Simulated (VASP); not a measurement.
# Si6N in VASP: a series of runs

Si6N is run at these levels: LDA; tasks: single point.

All numbers are computed with VASP 6.6.1; they aren't measurements. Logs are shortened: lines on timing, memory, paths and dates and some standing lists are left out, and cuts for length are marked.

### 1 The cell of the first run

The cell holds a slab with vacuum, 7 atoms: a = 3.802 Å, b = 3.802 Å, c = 22.453 Å, α = 90.00°, β = 90.00°, γ = 120.00°.

### 2 Single point, LDA, collinear spin, ferromagnetic start

The input, INCAR:

```
SYSTEM = Si6N
  ALGO = Normal
  DIPOL = 0.5 0.5 0.367
  EDIFF = 1E-6
  ENCUT = 520
  IDIPOL = 3
  ISIF = 2
  ISMEAR = 0
  ISPIN = 2
  LASPH = .True.
  LCHARG = .False.
  LDIPOL = .True.
  LORBIT = 11
  LREAL = .False.
  LWAVE = .False.
  MAGMOM = 0 0 0 0 0 0 3
  NBANDS = 28
  NELM = 150
  PREC = Accurate
  SIGMA = 0.05
```

The input, KPOINTS:

```
k-points
0
Gamma
  9 9 1
  0 0 0
```

The input, POSCAR:

```
Si6N
1.0
    3.8019755009      0.0000000000      0.0000000000
   -1.9009877505      3.2926073684      0.0000000000
    0.0000000000      0.0000000000     22.4526205295
Si N
6 1
Direct
    0.6666666667      0.3333333333      0.1781529241
    0.3333333333      0.6666666667      0.2134649663
    0.3333333333      0.6666666667      0.3182060687
    0.6666666667      0.3333333333      0.3520754813
    0.6666666667      0.3333333333      0.4580755784
    0.3333333333      0.6666666667      0.4878103433
    0.3333333333      0.6666666667      0.5645826975
```

Potentials or basis: VASP PAW LDA potentials, release 64 (Si, N).

Launch:

```sh
$ cat potpaw_LDA.64/Si/POTCAR potpaw_LDA.64/N/POTCAR > POTCAR
$ mpirun -np 1 vasp_std > vasp.out
```

OUTCAR:

```text
SYSTEM = Si6N
   EDIFF = 1E-6
   ENCUT = 520
   ISIF = 2
   ISMEAR = 0
   ISPIN = 2
   LASPH = .True.
   LORBIT = 11
   LREAL = .False.
   NELM = 150
   PREC = Accurate

 ion  position               nearest neighbor table
   1  0.667  0.333  0.178-   2 2.33   2 2.33   2 2.33
   2  0.333  0.667  0.213-   1 2.33   1 2.33   1 2.33   3 2.35
   3  0.333  0.667  0.318-   4 2.32   4 2.32   4 2.32   2 2.35
   4  0.667  0.333  0.352-   3 2.32   3 2.32   3 2.32   5 2.38
   5  0.667  0.333  0.458-   6 2.29   6 2.29   6 2.29   4 2.38
   6  0.333  0.667  0.488-   7 1.72   5 2.29   5 2.29   5 2.29
   7  0.333  0.667  0.565-   6 1.72

  LATTYP: Found a hexagonal cell.
 ALAT       =     3.8019755009
 C/A-ratio  =     5.9055142581

  Lattice vectors:

 A1 = (   3.8019755009,   0.0000000000,   0.0000000000)
 A2 = (  -1.9009877505,   3.2926073684,   0.0000000000)
 A3 = (   0.0000000000,   0.0000000000,  22.4526205295)

Analysis of symmetry for initial positions (statically):
=====================================================================
 Subroutine PRICEL returns:
 Original cell was already a primitive cell.

 Routine SETGRP: Setting up the symmetry group for a
 hexagonal supercell.

 Subroutine GETGRP returns: Found  6 space group operations
 (whereof  6 operations were pure point group operations)
 out of a pool of 24 trial point group operations.

The static configuration has the point symmetry C_3v.

Analysis of symmetry for dynamics (positions and initial velocities):
=====================================================================
 Subroutine PRICEL returns:
 Original cell was already a primitive cell.

 Routine SETGRP: Setting up the symmetry group for a
 hexagonal supercell.

 Subroutine GETGRP returns: Found  6 space group operations
 (whereof  6 operations were pure point group operations)
 out of a pool of 24 trial point group operations.

The dynamic configuration has the point symmetry C_3v.

Analysis of structural, dynamic, and magnetic symmetry:
=====================================================================
 Subroutine PRICEL returns:
 Original cell was already a primitive cell.

 Routine SETGRP: Setting up the symmetry group for a
 hexagonal supercell.

 Subroutine GETGRP returns: Found  6 space group operations
 (whereof  6 operations were pure point group operations)
 out of a pool of 24 trial point group operations.

The overall configuration has the point symmetry C_3v.

 Subroutine INISYM returns: Found  6 space group operations
 (whereof  6 operations are pure point group operations),
 and found     1 'primitive' translations

----------------------------------------------------------------------------------------

                                     Primitive cell

  volume of cell :     281.0712

  direct lattice vectors                    reciprocal lattice vectors
     3.801975501  0.000000000  0.000000000     0.263021158  0.151855337  0.000000000
    -1.900987750  3.292607368  0.000000000     0.000000000  0.303710673  0.000000000
     0.000000000  0.000000000 22.452620529     0.000000000  0.000000000  0.044538231

  length of vectors
     3.801975501  3.801975501 22.452620529     0.303710673  0.303710673  0.044538231

  position of ions in fractional coordinates (direct lattice)
     0.666666667  0.333333333  0.178152924
     0.333333333  0.666666667  0.213464966
     0.333333333  0.666666667  0.318206069
     0.666666667  0.333333333  0.352075481
     0.666666667  0.333333333  0.458075578
     0.333333333  0.666666667  0.487810343
     0.333333333  0.666666667  0.564582698

  ion indices of the primitive-cell ions
   primitive index   ion index
                 1           1
                 2           2
                 3           3
                 4           4
                 5           5
                 6           6
                 7           7

----------------------------------------------------------------------------------------

 KPOINTS: k-points

Automatic generation of k-mesh.
 Grid dimensions read from file:
 generate k-points for:    9    9    1

 Generating k-lattice:

  Cartesian coordinates                     Fractional coordinates (reciprocal lattice)
     0.029224573  0.016872815  0.000000000     0.111111111 -0.000000000  0.000000000
     0.000000000  0.033745630  0.000000000     0.000000000  0.111111111  0.000000000
     0.000000000  0.000000000  0.044538231     0.000000000  0.000000000  1.000000000

  Length of vectors
     0.033745630  0.033745630  0.044538231

  Shift w.r.t. Gamma in fractional coordinates (k-lattice)
     0.000000000  0.000000000  0.000000000

 Subroutine IBZKPT returns following result:
 ===========================================

 Found     12 irreducible k-points:

 Following reciprocal coordinates:
            Coordinates               Weight
  0.000000  0.000000  0.000000      1.000000
  0.111111  0.000000  0.000000      6.000000
  0.222222  0.000000  0.000000      6.000000
  0.333333  0.000000  0.000000      6.000000
  0.444444  0.000000  0.000000      6.000000
  0.111111  0.111111  0.000000      6.000000
  0.222222  0.111111  0.000000     12.000000
  0.333333  0.111111  0.000000     12.000000
  0.444444  0.111111  0.000000      6.000000
  0.222222  0.222222  0.000000      6.000000
  0.333333  0.222222  0.000000     12.000000
  0.333333  0.333333  0.000000      2.000000
   k-points           NKPTS =     12   k-points in BZ     NKDIM =     12   number of bands    NBANDS=     28
   number of dos      NEDOS =    301   number of ions     NIONS =      7
   total plane-waves  NPLWV = 131712
   dimension x,y,z NGX =    28 NGY =   28 NGZ =  168
   dimension x,y,z NGXF=    56 NGYF=   56 NGZF=  336
   ions per type =               6   1
   NGX,Y,Z   is equivalent  to a cutoff of  12.24, 12.24, 12.44 a.u.
   NGXF,Y,Z  is equivalent  to a cutoff of  24.49, 24.49, 24.88 a.u.
 SYSTEM =  Si6N
   PREC   = accura    normal or accurate (medium, high low for compatibility)
   ISTART =      0    job   : 0-new  1-cont  2-samecut
   ICHARG =      2    charge: 1-file 2-atom 10-const
   ISPIN  =      2    spin polarized calculation?
   LNONCOLLINEAR =      F non collinear calculations
   LSORBIT =      F    spin-orbit coupling
   LASPH  =      T    aspherical Exc in radial PAW
   ENCUT  =  520.0 eV  38.22 Ry    6.18 a.u.   7.07  7.07 41.75*2*pi/ulx,y,z
   NELM   =    150;   NELMIN=  2; NELMDL= -5     # of ELM steps
   EDIFF  = 0.1E-05   stopping-criterion for ELM
   LREAL  =      F    real-space projection
   EDIFFG = 0.1E-04   stopping-criterion for IOM
   NSW    =      0    number of steps for IOM
   IBRION =     -1    ionic relax: 0-MD 1-quasi-New 2-CG
   NFREE  =      0    steps in history (QN), initial steepest desc. (CG)
   ISIF   =      2    stress and relaxation
   ISYM   =      2    0-nonsym 1-usesym 2-fastsym
   POTIM  = 0.5000    time-step for ionic-motion
   TEBEG  =    0.0;   TEEND  =   0.0 temperature during run
   PSTRESS=    0.0 pullay stress
   NELECT =      29.0000    total number of electrons
   NUPDOWN=      -1.0000    fix difference up-down
   EMIN   =  10.00;   EMAX   =-10.00  energy-range for DOS
   EFERMI =   0.00;   METHOD = LEGACY
   ISMEAR =     0;   SIGMA  =   0.05  broadening in eV -4-tet -1-fermi 0-gaus
   EFERMI_NEDOS =   21; number of points for ismear=-14 and -15
   IALGO  =     38    algorithm
   IMIX   =      4    mixing-type and parameters
     AMIX     =   0.40;   BMIX     =  1.00
     AMIX_MAG =   1.60;   BMIX_MAG =  1.00
  volume/ion in A,a.u.               =      40.15       270.97
  Fermi-wavevector in a.u.,A,eV,Ry     =   0.767836  1.451001  8.021625  0.589573
  Thomas-Fermi vector in A             =   1.868479
   LORBIT       =     11    0 simple, 1 ext, 2 COOP (PROOUT), +10 PAW based schemes
   GGA     = CA    functional components
   LHFCALC =     F    Hartree Fock is set to
   AEXX    =    0.0000 exact exchange contribution
   IVDW    =     0    specifies the selected vdW correction
   LEPSILON=     F    determine dielectric tensor
   LRPA    =     F    only Hartree local field effects (RPA)
 spin polarized calculation
 Gauss-broadening in eV      SIGMA  =   0.05
  energy-cutoff  :      520.00
  volume of cell :      281.07
 maximum number of plane-waves:      7617
   NGX = 15   NGY = 15   NGZ = 83

 dipolmoment           0.000000      0.000000     -0.094451 electrons x Angstroem

 number of electron      29.0000000 magnetization       1.0924869

 dipolmoment           0.000000      0.000000      0.221381 electrons x Angstroem

 Free energy of the ion-electron system (eV)
  ---------------------------------------------------
  ext. energy  EPLUGINS =         0.00000000
  ---------------------------------------------------
  free energy    TOTEN  =       -39.20645595 eV

  energy without entropy =      -39.20188027  energy(sigma->0) =      -39.20416811

 E-fermi :  -1.0688     XC(G=0):  -5.0931

 val. band max:       -1.1473393309   @ k =   0.4444   0.0000   0.0000
 cond. band min:      -1.0673921577   @ k =   0.1111   0.0000   0.0000
 fundamental gap:      0.0799471732
 Fermi energy:        -1.0688462411

 spin component 1

 k-point     1 :       0.0000    0.0000    0.0000
  band No.  band energies     occupation
      1     -15.4977      1.00000
      2     -12.8758      1.00000
      3     -11.8245      1.00000
      4     -10.9240      1.00000
      5      -6.8212      1.00000
      6      -4.5682      1.00000
[... 18 lines left out ...]
     25       3.0888      0.00000
     26       3.3163      0.00000
[... 295 lines left out ...]
      3      -9.7764      1.00000
      4      -8.4198      1.00000
      5      -8.2895      1.00000
      6      -7.8600      1.00000
[... 18 lines left out ...]
     25       5.0986      0.00000
     26       5.3668      0.00000
 Fermi energy:        -1.0688462411

 spin component 2

 k-point     1 :       0.0000    0.0000    0.0000
  band No.  band energies     occupation
      1     -14.1413      1.00000
      2     -12.8482      1.00000
      3     -11.7552      1.00000
      4     -10.6821      1.00000
      5      -6.8558      1.00000
      6      -4.4047      1.00000
[... 18 lines left out ...]
     25       3.1129      0.00000
     26       3.2347      0.00000
[... 295 lines left out ...]
      3      -9.8602      1.00000
      4      -8.5768      1.00000
      5      -8.1338      1.00000
      6      -7.8855      1.00000
[... 18 lines left out ...]
     25       5.1818      0.00000
     26       5.4002      0.00000
 [bands above 26 left out]

------------------------ aborting loop because EDIFF is reached ----------------------------------------

 vacuum level on the upper side and lower side of the slab       (xc-potential included)         1.555        -1.569

  FORCE on cell =-STRESS in cart. coord.  units (eV):
  Direction    XX          YY          ZZ          XY          YZ          ZX
  --------------------------------------------------------------------------------------
  -------------------------------------------------------------------------------------
  Total        1.2607940      1.2607940      0.8252507     -0.0000000      0.0000000      0.0000000
  in kB        7.1868475      7.1868475      4.7041393     -0.0000000      0.0000000      0.0000000
  external PRESSURE =       6.3592781 kB  Pullay stress =       0.0000000 kB

 VOLUME and BASIS-vectors are now :
 -----------------------------------------------------------------------------
  energy-cutoff  :      520.00
  volume of cell :      281.07
      direct lattice vectors                 reciprocal lattice vectors
     3.801975501  0.000000000  0.000000000     0.263021158  0.151855337  0.000000000
    -1.900987750  3.292607368  0.000000000     0.000000000  0.303710673  0.000000000
     0.000000000  0.000000000 22.452620529     0.000000000  0.000000000  0.044538231

 POSITION                                       TOTAL-FORCE (eV/Angst)
 -----------------------------------------------------------------------------------
      1.90099      1.09754      4.00000         0.000000     -0.000000      0.457820
     -0.00000      2.19507      4.79285         0.000000     -0.000000     -0.671483
     -0.00000      2.19507      7.14456        -0.000000      0.000000      0.002843
      1.90099      1.09754      7.90502         0.000000     -0.000000      0.223946
      1.90099      1.09754     10.28500         0.000000     -0.000000     -0.844189
     -0.00000      2.19507     10.95262         0.000000     -0.000000      0.821530
     -0.00000      2.19507     12.67636        -0.000000     -0.000000      0.009534
 -----------------------------------------------------------------------------------
    total drift:                                0.000000     -0.000000      0.000070

  FREE ENERGIE OF THE ION-ELECTRON SYSTEM (eV)
  ---------------------------------------------------
  free  energy   TOTEN  =       -39.2064559492 eV

  energy  without entropy=      -39.2018802676  energy(sigma->0) =      -39.20416811

 vacuum level on the upper side and lower side of the slab         7.057         3.854

 total charge

# of ion       s       p       d       tot
------------------------------------------
    1        0.805   0.864   0.000   1.669
    2        0.765   0.939   0.000   1.704
    3        0.770   0.945   0.000   1.715
    4        0.765   0.948   0.000   1.714
    5        0.777   0.961   0.000   1.739
    6        0.761   1.014   0.000   1.776
    7        1.333   2.103   0.000   3.436
--------------------------------------------------
tot          5.976   7.776   0.000  13.752

 magnetization (x)

# of ion       s       p       d       tot
------------------------------------------
    1       -0.027  -0.144   0.000  -0.171
    2       -0.002  -0.014   0.000  -0.016
    3       -0.006  -0.028   0.000  -0.034
    4       -0.000   0.009   0.000   0.008
    5        0.020   0.065   0.000   0.085
    6       -0.009  -0.030   0.000  -0.039
    7        0.020   0.982   0.000   1.002
--------------------------------------------------
tot         -0.004   0.841   0.000   0.836
```

Wall time 8 min (1 thread of Intel Xeon Platinum 8259CL at 2.50GHz (Skylake/Cascade Lake), shared host); peak memory 0.37 GiB.

Results:

- Free energy: -39.2065 eV
- Largest force: 0.844 eV/Å
- Net moment: 1.09 μB per cell
- Site moments: Si -0.17, -0.02, -0.03, +0.01, +0.09, -0.04; N +1.00 μB
- Valence electrons inside the program's atomic spheres: Si 1.67, 1.70, 1.72, 1.71, 1.74, 1.78; N 3.44

Forces in eV/Å, atoms in the order of the input:
```
Si   0.000  0.000  0.458
Si   0.000  0.000 -0.671
Si   0.000  0.000  0.003
Si   0.000  0.000  0.224
Si   0.000  0.000 -0.844
Si   0.000  0.000  0.822
N    0.000  0.000  0.010
```

Levels at points of the mesh, in eV from the Fermi level:
Spin up:
| k point | band 11 | band 12 | band 13 | band 14 | band 15 | band 16 | band 17 | band 18 | band 19 | band 20 |
| --- | --- | --- | --- | --- | --- | --- | --- | --- | --- | --- |
| (0.00, 0.00, 0.00) | -1.06 | -0.26 | -0.26 | 0.21 | 0.21 | 0.28 | 1.26 | 1.93 | 2.61 | 2.61 |
Spin down:
```
           k point  band 11  band 12  band 13  band 14  band 15  band 16  band 17  band 18
(0.00, 0.00, 0.00)    -0.88    -0.15    -0.15     0.08     1.20     1.20     1.29     1.91
```

### 3 Single point, LDA, collinear spin, ferromagnetic start

The input, INCAR:

```
PREC = Accurate
ENCUT = 520
EDIFF = 1E-6
ISMEAR = 0
SIGMA = 0.05
LREAL = False
LASPH = True
NELM = 150
ALGO = Normal
ISIF = 2
LWAVE = False
LCHARG = False
ISPIN = 2
MAGMOM = 0 0 0 0 0 0 3
LORBIT = 11
LDIPOL = True
IDIPOL = 3
DIPOL = 0.5 0.5 0.363
NBANDS = 28
```

The input, KPOINTS:

```
regular mesh
0
Gamma
  9 9 1
```

Changes to POSCAR since step 2:

```diff
@@ -14,2 +14,2 @@
     0.3333333333      0.6666666667      0.4878103433
-    0.3333333333      0.6666666667      0.5645826975
+    0.6666666667      1.3333333333      0.5328228707
```

Potentials or basis: VASP PAW LDA potentials, release 64 (Si, N).

Launch:

```sh
$ cat potpaw_LDA.64/Si/POTCAR potpaw_LDA.64/N/POTCAR > POTCAR
$ mpirun -np 1 vasp_std > vasp.out
```

It took 7.2 min on 1 thread of Intel Xeon Platinum 8259CL at 2.50GHz (Skylake/Cascade Lake), shared host; peak memory 0.37 GiB.

Results (log left out):

```yaml
Free_energy: -39.3195 eV
Largest_force: 2.478 eV/Å
Net_moment: -0.24 μB per cell
Site_moments: Si -0.07, -0.01, -0.00, +0.00, +0.01 (each value once); N +0.00 μB
Valence_electrons_inside_the_program's_atomic_spheres: Si 1.67, 1.70, 1.71, 1.74, 1.60 (each value once); N 3.52
```

Forces in eV/Å, atoms in the order of the input:
```
Si   0.000  0.000  0.581
Si   0.000  0.000 -0.695
Si   0.000  0.000 -0.065
Si   0.000  0.000  0.413
Si   0.000  0.000 -2.478
Si   0.000  0.000  2.149
N    0.000  0.000  0.094
```

Levels at points of the mesh, in eV from the Fermi level:
Spin up:
```tsv
k point	band 11	band 12	band 13	band 14	band 15	band 16	band 17	band 18
(0.00, 0.00, 0.00)	-1.06	-0.15	-0.04	-0.04	0.95	0.95	1.53	1.57
```
Spin down:
| k point | band 12 | band 13 | band 14 | band 15 | band 16 | band 17 | band 18 | band 19 |
| --- | --- | --- | --- | --- | --- | --- | --- | --- |
| (0.00, 0.00, 0.00) | -0.28 | -0.09 | -0.09 | 0.95 | 0.95 | 1.50 | 1.55 | 2.35 |

### 4 Single point, LDA, collinear spin, ferromagnetic start

The input, INCAR:

```
SYSTEM = Si6N
PREC = Accurate ; ENCUT = 520
EDIFF = 1E-6 ; ISMEAR = 0
SIGMA = 0.05 ; LREAL = .False.
LASPH = .True. ; NELM = 150
ALGO = Normal ; ISIF = 2
LWAVE = .False. ; LCHARG = .False.
ISPIN = 2 ; MAGMOM = 0 0 0 0 0 0 3
LORBIT = 11 ; LDIPOL = .True.
IDIPOL = 3 ; DIPOL = 0.5 0.5 0.350
NBANDS = 28
```

The input, KPOINTS:

```
regular mesh
0
Gamma
  9 9 1
  0 0 0
```

Changes to POSCAR since step 3:

```diff
@@ -14,2 +14,2 @@
     0.3333333333      0.6666666667      0.4878103433
-    0.6666666667      1.3333333333      0.5328228707
+    1.0000000000      1.0000000000      0.4410703870
```

Launch:

```sh
$ cat potpaw_LDA.64/Si/POTCAR potpaw_LDA.64/N/POTCAR > POTCAR
$ mpirun -np 1 vasp_std > vasp.out
```

It took 6.1 min on 1 thread of Intel Xeon Platinum 8259CL at 2.50GHz (Skylake/Cascade Lake), shared host; peak memory 0.37 GiB.

It converged, with:

* Free energy: -39.3253 eV
* Largest force: 1.084 eV/Å
* Net moment: 0.85 μB per cell
* Site moments: Si +0.18, +0.02, +0.04, +0.01 (each value once); N +0.04 μB
* Valence electrons inside the program's atomic spheres: Si 1.67, 1.70, 1.72, 1.63 (each value once); N 3.45

Forces in eV/Å, atoms in the order of the input:
```
Si   0.000  0.000  0.467
Si   0.000  0.000 -0.597
Si   0.000  0.000  0.082
Si   0.000  0.000  0.002
Si   0.000  0.000 -1.024
Si   0.000  0.000  1.084
N    0.000  0.000 -0.014
```

Levels at points of the mesh, in eV from the Fermi level:
Spin up:
```
           k point  band 11  band 12  band 13  band 14  band 15  band 16  band 17  band 18  band 19  band 20
(0.00, 0.00, 0.00)    -0.83    -0.70    -0.70    -0.23     0.08     0.08     0.96     1.79     2.72     2.99
```
Spin down:
```csv
k point,band 12,band 13,band 14,band 15,band 16,band 17
"(0.00, 0.00, 0.00)",-0.59,-0.59,0.06,0.19,0.19,1.07
```

Caveat: a moment this small can come from the mesh or the smearing.

### 5 Summary

```tsv
cell	gap on the mesh (eV)	moment (μB)	largest force (eV/Å)
as given, atomic positions A	none	1.09	0.84
as given, atomic positions B	none	0.24	2.48
as given, atomic positions C	none	0.85	1.08
```

Alike in all rows: task single point; level LDA; potentials or basis VASP PAW LDA potentials, release 64 (Si, N); spin collinear, ferromagnetic start; k mesh 9 × 9 × 1; cutoff (eV) 520; smearing gaussian 0.05 eV.

Caveats: a moment this small can come from the mesh or the smearing (at least some runs).

Total energies depend on the potentials used, so only differences within one code and one set of settings carry meaning.

The gap in the log of VASP goes by the Fermi energy; the results here count the filled bands.